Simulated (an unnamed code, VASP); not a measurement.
# Mg: VASP beside the unnamed code

INCAR

```
ALGO = Fast ; EDIFF = 1E-6
EDIFFG = -0.01 ; ENCUT = 600
GGA = PE ; IBRION = 2
ISIF = 3 ; ISMEAR = 0
LASPH = True ; LCHARG = False
LREAL = False ; LWAVE = False
NELM = 100 ; NSW = 100
PREC = Accurate ; SIGMA = 0.1
```

Contents of KPOINTS:

```
k-points
0
Gamma
  22 22 22
```

File POSCAR:

```
Mg
1.0
    0.0000000000      2.6469640428      2.7159033951
    1.6174258825      0.0000000000      2.7159033951
    1.6174258825      2.6469640428      0.0000000000
Mg
1
Direct
    0.0000000000      0.0000000000      0.0000000000
```

Input for the unnamed code:

```yaml
crystal:
  lattice:
    - [0.0, 2.6469640428, 2.7159033951]
    - [1.6174258825, 0.0, 2.7159033951]
    - [1.6174258825, 2.6469640428, 0.0]
  atoms:
    - { symbol: Mg, position: [0.0, 0.0, 0.0] }
basis:
  ecutwfc: 420
kpoints:
  mp_grid: { grid: [22, 22, 22] }
hamiltonian:
  xc: pbe
scf:
  occupations: { method: gaussian, width: 0.1 }
output:
  forces: true
  stress: true
  eigenvalues: true
relax:
  adjacent_minimum: "off"
  f_tol: 0.01
  max_steps: 80
  cell: { stress_tol: 0.05 }
```

Alike in both runs: task relaxation of cell and atoms; functional PBE; k mesh 22 × 22 × 22; occupations gaussian, width 0.1 eV; no spin polarisation.

```csv
,VASP,unnamed code
version,VASP 6.6.1,unnamed code
potentials or method,"VASP PAW PBE potentials, release 64 (Mg)","scalar-relativistic, plane waves, PAW"
plane-wave cutoff (eV),600,420
valence electrons in the cell,2,10
```

|  | VASP | unnamed code | unnamed code less VASP |
| --- | --- | --- | --- |
| gap on the k mesh at the Fermi level, each at its own relaxed structure (eV) | none | none | - |
| relaxed volume (Å³/atom) | 22.88 | 22.96 | +0.087 |
| relaxed length of the cell vector where the two differ most in proportion (Å) | 3.100 | 3.105 | +0.0047 |

A gap of «none» marks a metal or a gap that the smearing closes. VASP's potentials hold 2 valence electrons a cell and the unnamed code's 10, so a difference there can come from the potentials and not from the codes.
